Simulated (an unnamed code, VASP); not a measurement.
**One calculation of SnSe, two programs**

```xyz
4
Lattice="4.6057 0.0000 0.0000 0.0000 4.2860 0.0000 0.0000 0.0000 28.9677" Properties=species:S:1:pos:R:3 pbc="T T T"
Sn    0.4643    0.0000   10.9323
Sn    2.7671    2.1430    8.0677
Se    2.2992    2.1430   10.7182
Se   -0.0037    0.0000    8.2818
```

Change from the starting cell: uniaxial_y strain +3.0%.

Alike in both runs: task single point; functional r2SCAN; k mesh 6 × 6 × 1; no spin polarisation.

|  | VASP | unnamed code |
| --- | --- | --- |
| version | VASP 6.6.1 | unnamed code |
| potentials or method | VASP PAW PBE potentials, release 64 (Sn_d, Se) | plane waves, PAW |
| plane-wave cutoff (eV) | 440 | 500 |
| occupations | gaussian, width 0.01 eV | fixed |
| valence electrons in the cell | 40 | 60 |

|  | VASP | unnamed code | unnamed code less VASP |
| --- | --- | --- | --- |
| gap on the k mesh at the Fermi level (eV) | 1.88 | 1.88 | +0.010 |
| rms of the force components (eV/Å) | 0.009 | 0.003 | -0.0062 |

VASP's potentials were made for PBE, not for r2SCAN. VASP's potentials hold 40 valence electrons a cell and the unnamed code's 60, so a difference there can come from the potentials and not from the codes.

Time and hardware:

- unnamed code: 28 s of wall time on 2 threads of an AMD EPYC 7R13 (Zen 3), started by `dft run input.yaml --threads 2 --pin off --max-ram 20275MiB --backend cpu --events-out ev --progress --plain --runs-dir out`.

Each run was timed once on a shared host, so it is rough. A run may also have computed things that aren't shown. The unnamed code was a development build. These times show the scale of the cost.
